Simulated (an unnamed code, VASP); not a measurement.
## One calculation of Ga2TeO2, two programs

Contents of INCAR:

```
  ALGO = Normal
  EDIFF = 1E-6
  EDIFFG = -0.04
  ENCUT = 600
  GGA = PE
  IBRION = 2
  ISIF = 3
  ISMEAR = 0
  LASPH = True
  LCHARG = False
  LREAL = False
  LWAVE = False
  NELM = 60
  NSW = 90
  PREC = Accurate
  SIGMA = 0.1
```

Contents of KPOINTS:

```
k-points
0
Gamma
  4 4 4
```

The input POSCAR:

```
Ga2TeO2
1.0
   -2.7563397600      2.7563397600      3.2494879600
    2.7563397600     -2.7563397600      3.2494879600
    2.7563397600      2.7563397600     -3.2494879600
Ga Te O
2 1 2
Direct
    0.7500000000      0.2500000000      0.5000000000
    0.2500000000      0.7500000000      0.5000000000
    0.5000000000      0.5000000000      0.0000000000
    0.5000000000      0.0000000000      0.5000000000
    0.0000000000      0.5000000000      0.5000000000
```

Input for the unnamed code:

```yaml
crystal:
  lattice:
    - [-2.75633976, 2.75633976, 3.24948796]
    - [2.75633976, -2.75633976, 3.24948796]
    - [2.75633976, 2.75633976, -3.24948796]
  atoms:
    - { symbol: Ga, position: [0.75, 0.25, 0.5] }
    - { symbol: Ga, position: [0.25, 0.75, 0.5] }
    - { symbol: Te, position: [0.5, 0.5, 0.0] }
    - { symbol: O, position: [0.5, 0.0, 0.5] }
    - { symbol: O, position: [0.0, 0.5, 0.5] }
basis:
  ecutwfc: 420
kpoints:
  mp_grid: { grid: [4, 4, 4] }
hamiltonian:
  xc: pbe
scf:
  occupations: { method: gaussian, width: 0.1 }
  lower_state_search: "off"
output:
  forces: true
  stress: true
  eigenvalues: true
relax:
  adjacent_minimum: "off"
  f_tol: 0.04
  max_steps: 70
  cell: { stress_tol: 0.4 }
```

Alike in both runs: task relaxation of cell and atoms; functional PBE; k mesh 4 × 4 × 4; occupations gaussian, width 0.1 eV; no spin polarisation.

|  | VASP | unnamed code |
| --- | --- | --- |
| version | VASP 6.6.1 | unnamed code |
| potentials or method | VASP PAW PBE potentials, release 64 (Ga_d, Te, O), cutoff 600 eV | scalar-relativistic, plane waves, PAW |
| valence electrons in the cell | 44 | 54 |

The unnamed code gave:

```
gap on the k mesh at the Fermi level, each at its own relaxed structure (eV) : none
relaxed volume (Å³/atom)                                                     : 26.04
relaxed length of the cell vector where the two differ most in proportion (Å)              : 5.574
```

Q: Which values does VASP return?

A: gap on the k mesh at the Fermi level, each at its own relaxed structure (eV): none; relaxed volume (Å³/atom): 26.10; relaxed length of the cell vector where the two differ most in proportion (Å): 5.578.

A gap of «none» marks a metal or a gap that the smearing closes. VASP's potentials hold 44 valence electrons a cell and the unnamed code's 54, so a difference there can come from the potentials and not from the codes.

The k mesh is coarse, so the values compare programs but aren't converged. Neither program's run includes spin-orbit coupling. Noted on VASP's run: the volume moved by over 15 %.

How long it took:

- unnamed code: 32 s of wall time on 1 thread of an Arm Neoverse V2, started by `dft run input.yaml --threads 1 --pin off --max-ram 2560MiB --backend cpu --events-out ev --progress --plain --runs-dir out`.

Each run was timed once on a shared host, so it is rough. The unnamed code's time covers its whole relaxation, of 10 steps. The unnamed code was a development build.
